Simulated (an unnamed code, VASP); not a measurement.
InSb: VASP beside the unnamed code

```
In Sb
1.0
     0.01938    3.29182    3.26857
     3.29182    0.01938    3.26857
     3.31120    3.31120    0.00000
In Sb
1 1
Direct
  0.00096 0.00096 0.99904
  0.24904 0.24904 0.25096
```

Change from the starting cell: strained cell.

Alike in both runs: functional r2SCAN; k mesh 10 × 10 × 10; occupations gaussian, width 0.1 eV; no spin polarisation.

The unnamed code relaxed the structure, and its values are those at the end. VASP's run is a single point on that final structure, the one shown.

|  | VASP | unnamed code |
| --- | --- | --- |
| version | VASP 6.6.1 | unnamed code |
| potentials or method | VASP PAW PBE potentials, release 64 (In_d, Sb), cutoff 550 eV | scalar-relativistic, plane waves, PAW |
| valence electrons in the cell | 18 | 28 |

```tsv
	VASP	unnamed code	unnamed code less VASP
gap on the k mesh at the Fermi level (eV)	none	none	-
pressure (GPa)	-0.2	-0.2	+0.04
```

VASP's potentials were made for PBE, not for r2SCAN. A gap of «none» marks a metal or a gap that the smearing closes. VASP's potentials hold 18 valence electrons a cell and the unnamed code's 28, so a difference there can come from the potentials and not from the codes. The unnamed code's warnings: stress scf threshold loose.

Neither program's run includes spin-orbit coupling.

Run times:

|  | VASP | unnamed code |
| --- | --- | --- |
| wall time | not given | 60 s |
| run on | 1 core | 4 threads |
| processor | virtual AMD Turin | Arm Neoverse V1 |
| launch command | `mpirun -np 1 vasp_std > vasp.out` | `dft run input.yaml --threads 4 --pin off --max-ram 10240MiB --backend cpu --events-out ev --progress --plain --runs-dir out` |

Each run was timed once on a host shared with other jobs, which can slow it. The unnamed code's time covers its whole relaxation, of 3 steps. The unnamed code was a development build.
